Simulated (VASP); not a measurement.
Write the native input for VASP 6.6.1 that does the following.

```yaml
Task: single point
Functional: r2SCAN
Dispersion: rVV10
Potentials_or_basis: VASP PAW PBE potentials, release 64 (Ga_d, N)
Cutoff: 580 eV
k_mesh: 12 × 12 × 1
Occupations: gaussian, width 0.04 eV
Spin: no spin polarisation
Dipole_correction: yes
Further_INCAR_settings: ALGO = Normal; EDIFF = 1e-06; NBANDS = 16
```

The system is GaN (r_r2.b), a slab with vacuum.

```
Ga N
1.0
     3.17542    0.00000    0.00000
    -1.58771    2.75000    0.00000
     0.00000    0.00000   21.32000
Ga N
1 1
Direct
  0.33333 0.66667 0.65863
  0.66667 0.33333 0.65932
```

One way to write it, as run:

POSCAR

```
GaN
1.0
    3.1754228822      0.0000000000      0.0000000000
   -1.5877114411      2.7499968837      0.0000000000
    0.0000000000      0.0000000000     21.3200000000
Ga N
1 1
Direct
    0.3333333333      0.6666666667      0.6586298108
    0.6666666667      0.3333333333      0.6593204237
```

INCAR.step1

```
SYSTEM = GaN
PREC = Accurate ; ENCUT = 580
ISMEAR = 0 ; SIGMA = 0.04
LREAL = .False. ; LASPH = .True.
NELM = 120 ; LDIPOL = .True.
IDIPOL = 3 ; DIPOL = 0.5 0.5 0.659
NBANDS = 16 ; GGA = PE
ALGO = Normal ; EDIFF = 1E-5
LWAVE = .True. ; LCHARG = .False.
GGA_COMPAT = .False. ; NELMDL = -8
```

INCAR.step2

```
SYSTEM = GaN
PREC = Accurate ; ENCUT = 580
EDIFF = 1E-6 ; ISMEAR = 0
SIGMA = 0.04 ; LREAL = .False.
LASPH = .True. ; NELM = 120
ALGO = Normal ; ISIF = 2
LWAVE = .False. ; LCHARG = .True.
LDIPOL = .True. ; IDIPOL = 3
DIPOL = 0.5 0.5 0.659 ; METAGGA = R2SCAN
LMIXTAU = .True. ; LUSE_VDW = .True.
IVDW_NL = 2 ; BPARAM = 11.95
CPARAM = 0.0093 ; LELF = .True.
LVHAR = .True. ; LVACPOTAV = .True.
NBANDS = 16 ; ISTART = 1
GGA_COMPAT = .False.
```

KPOINTS

```
Automatic mesh
0
Gamma
  12 12 1
  0 0 0
```

Potentials or basis: VASP PAW PBE potentials, release 64 (Ga_d, N).

The run is started by

```sh
$ cat potpaw_PBE.64/Ga_d/POTCAR potpaw_PBE.64/N/POTCAR > POTCAR
$ cp INCAR.step1 INCAR
$ mpirun -np 1 vasp_std > vasp.out
$ cp INCAR.step2 INCAR
$ mpirun -np 1 vasp_std > vasp.out
```

It gave:

```
Largest force          : 0.050 eV/Å
Band gap on the k mesh : 2.75 eV, indirect (least direct gap 2.90 eV)
```

Caveat: the PAW data sets were made with another functional, which shifts forces and pressure a little.

Wall time 10 min on 1 thread of Intel Xeon 6975P-C, with other jobs on the host, peak memory 0.87 GiB.
